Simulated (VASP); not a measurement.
# AlN: single point with PBEsol

AlN:

```
Al N
1.0
     9.34145    0.00000    0.00000
     0.00000   10.78657    0.00000
     0.00000    0.00000    9.96706
Al N
48 48
Direct
  0.16667 0.08333 0.24850
  0.16667 0.08333 0.74850
  0.00000 0.33333 0.24850
  0.00000 0.33333 0.74850
  0.50000 0.08333 0.24850
  0.50000 0.08333 0.74850
  0.33333 0.33333 0.24850
  0.33333 0.33333 0.74850
  0.16667 0.58333 0.24850
  0.16667 0.58333 0.74850
  0.00000 0.83333 0.24850
  0.00000 0.83333 0.74850
  0.83333 0.08333 0.24850
  0.83333 0.08333 0.74850
  0.66667 0.33333 0.24850
  0.66667 0.33333 0.74850
  0.50000 0.58333 0.24850
  0.50000 0.58333 0.74850
  0.33333 0.83333 0.24850
  0.33333 0.83333 0.74850
  0.83333 0.58333 0.24850
  0.83333 0.58333 0.74850
  0.66667 0.83333 0.24850
  0.66667 0.83333 0.74850
  0.00000 0.16667 0.49850
  0.00000 0.16667 0.99850
  0.33333 0.16667 0.49850
  0.33333 0.16667 0.99850
  0.16667 0.41667 0.49850
  0.16667 0.41667 0.99850
  0.00000 0.66667 0.49850
  0.00000 0.66667 0.99850
  0.66667 0.16667 0.49850
  0.66667 0.16667 0.99850
  0.50000 0.41667 0.49850
  0.50000 0.41667 0.99850
  0.33333 0.66667 0.49850
  0.33333 0.66667 0.99850
  0.16667 0.91667 0.49850
  0.16667 0.91667 0.99850
  0.83333 0.41667 0.49850
  0.83333 0.41667 0.99850
  0.66667 0.66667 0.49850
  0.66667 0.66667 0.99850
  0.50000 0.91667 0.49850
  0.50000 0.91667 0.99850
  0.83333 0.91667 0.49850
  0.83333 0.91667 0.99850
  0.00000 0.16667 0.18950
  0.00000 0.16667 0.68950
  0.33333 0.16667 0.18950
  0.33333 0.16667 0.68950
  0.16667 0.41667 0.18950
  0.16667 0.41667 0.68950
  0.00000 0.66667 0.18950
  0.00000 0.66667 0.68950
  0.66667 0.16667 0.18950
  0.66667 0.16667 0.68950
  0.50000 0.41667 0.18950
  0.50000 0.41667 0.68950
  0.33333 0.66667 0.18950
  0.33333 0.66667 0.68950
  0.16667 0.91667 0.18950
  0.16667 0.91667 0.68950
  0.83333 0.41667 0.18950
  0.83333 0.41667 0.68950
  0.66667 0.66667 0.18950
  0.66667 0.66667 0.68950
  0.50000 0.91667 0.18950
  0.50000 0.91667 0.68950
  0.83333 0.91667 0.18950
  0.83333 0.91667 0.68950
  0.16667 0.08333 0.43950
  0.16667 0.08333 0.93950
  0.00000 0.33333 0.43950
  0.00000 0.33333 0.93950
  0.50000 0.08333 0.43950
  0.50000 0.08333 0.93950
  0.33333 0.33333 0.43950
  0.33333 0.33333 0.93950
  0.16667 0.58333 0.43950
  0.16667 0.58333 0.93950
  0.00000 0.83333 0.43950
  0.00000 0.83333 0.93950
  0.83333 0.08333 0.43950
  0.83333 0.08333 0.93950
  0.66667 0.33333 0.43950
  0.66667 0.33333 0.93950
  0.50000 0.58333 0.43950
  0.50000 0.58333 0.93950
  0.33333 0.83333 0.43950
  0.33333 0.83333 0.93950
  0.83333 0.58333 0.43950
  0.83333 0.58333 0.93950
  0.66667 0.83333 0.43950
  0.66667 0.83333 0.93950
```

```
Program                : VASP 6.6.1
Task                   : single point
Functional             : PBEsol
Potentials or basis    : VASP PAW PBE potentials, release 64 (Al, N)
Cutoff                 : 520 eV
k mesh                 : 1 × 1 × 1
Occupations            : fermi-dirac, width 0.05 eV
Spin                   : no spin polarisation
Dipole correction      : no
Further INCAR settings : LREAL = Auto; ALGO = Normal; EDIFF = 1e-07; NBANDS = 246
```

The pressure is -0.1 GPa and the largest force is 0.058 eV/Å. The band gap on the k mesh is 4.10 eV.

Forces on the atoms (eV/Å):
```
Al   0.000  0.034 -0.028
Al   0.000  0.034 -0.028
Al   0.000  0.034 -0.028
Al   0.000  0.034 -0.028
Al   0.000  0.034 -0.028
Al   0.000  0.034 -0.028
Al   0.000  0.034 -0.028
Al   0.000  0.034 -0.028
Al   0.000  0.034 -0.028
Al   0.000  0.034 -0.028
Al   0.000  0.034 -0.028
Al   0.000  0.034 -0.028
Al   0.000  0.034 -0.028
Al   0.000  0.034 -0.028
Al   0.000  0.034 -0.028
Al   0.000  0.034 -0.028
Al   0.000  0.034 -0.028
Al   0.000  0.034 -0.028
Al   0.000  0.034 -0.028
Al   0.000  0.034 -0.028
Al   0.000  0.034 -0.028
Al   0.000  0.034 -0.028
Al   0.000  0.034 -0.028
Al   0.000  0.034 -0.028
Al   0.000 -0.034 -0.028
Al   0.000 -0.034 -0.028
Al   0.000 -0.034 -0.028
Al   0.000 -0.034 -0.028
Al   0.000 -0.034 -0.028
Al   0.000 -0.034 -0.028
Al   0.000 -0.034 -0.028
Al   0.000 -0.034 -0.028
Al   0.000 -0.034 -0.028
Al   0.000 -0.034 -0.028
Al   0.000 -0.034 -0.028
Al   0.000 -0.034 -0.028
Al   0.000 -0.034 -0.028
Al   0.000 -0.034 -0.028
Al   0.000 -0.034 -0.028
Al   0.000 -0.034 -0.028
Al   0.000 -0.034 -0.028
Al   0.000 -0.034 -0.028
Al   0.000 -0.034 -0.028
Al   0.000 -0.034 -0.028
Al   0.000 -0.034 -0.028
Al   0.000 -0.034 -0.028
Al   0.000 -0.034 -0.028
Al   0.000 -0.034 -0.028
N    0.000 -0.051  0.028
N    0.000 -0.051  0.028
N    0.000 -0.051  0.028
N    0.000 -0.051  0.028
N    0.000 -0.051  0.028
N    0.000 -0.051  0.028
N    0.000 -0.051  0.028
N    0.000 -0.051  0.028
N    0.000 -0.051  0.028
N    0.000 -0.051  0.028
N    0.000 -0.051  0.028
N    0.000 -0.051  0.028
N    0.000 -0.051  0.028
N    0.000 -0.051  0.028
N    0.000 -0.051  0.028
N    0.000 -0.051  0.028
N    0.000 -0.051  0.028
N    0.000 -0.051  0.028
N    0.000 -0.051  0.028
N    0.000 -0.051  0.028
N    0.000 -0.051  0.028
N    0.000 -0.051  0.028
N    0.000 -0.051  0.028
N    0.000 -0.051  0.028
N    0.000  0.051  0.028
N    0.000  0.051  0.028
N    0.000  0.051  0.028
N    0.000  0.051  0.028
N    0.000  0.051  0.028
N    0.000  0.051  0.028
N    0.000  0.051  0.028
N    0.000  0.051  0.028
N    0.000  0.051  0.028
N    0.000  0.051  0.028
N    0.000  0.051  0.028
N    0.000  0.051  0.028
N    0.000  0.051  0.028
N    0.000  0.051  0.028
N    0.000  0.051  0.028
N    0.000  0.051  0.028
N    0.000  0.051  0.028
N    0.000  0.051  0.028
N    0.000  0.051  0.028
N    0.000  0.051  0.028
N    0.000  0.051  0.028
N    0.000  0.051  0.028
N    0.000  0.051  0.028
N    0.000  0.051  0.028
```

Stress tensor (GPa, compression positive):
```
 0.87  0.00  0.00
 0.00 -0.57  0.00
 0.00  0.00 -0.52
```

Levels at points of the mesh, in eV from the valence-band top:
```tsv
k point	band 190	band 191	band 192	band 193	band 194	band 195
(0.00, 0.00, 0.00)	-0.22	-0.22	0.00	4.10	4.87	4.87
```

Wall time 4.7 min on 1 thread of Intel(R) Xeon(R) Platinum 8488C (Sapphire Rapids), on a shared host, peak memory 0.83 GiB.

Caveat: the k points lie up to 0.67 Å⁻¹ apart; the PAW data sets were made with another functional, which shifts forces and pressure a little. A k mesh can miss the band edges.
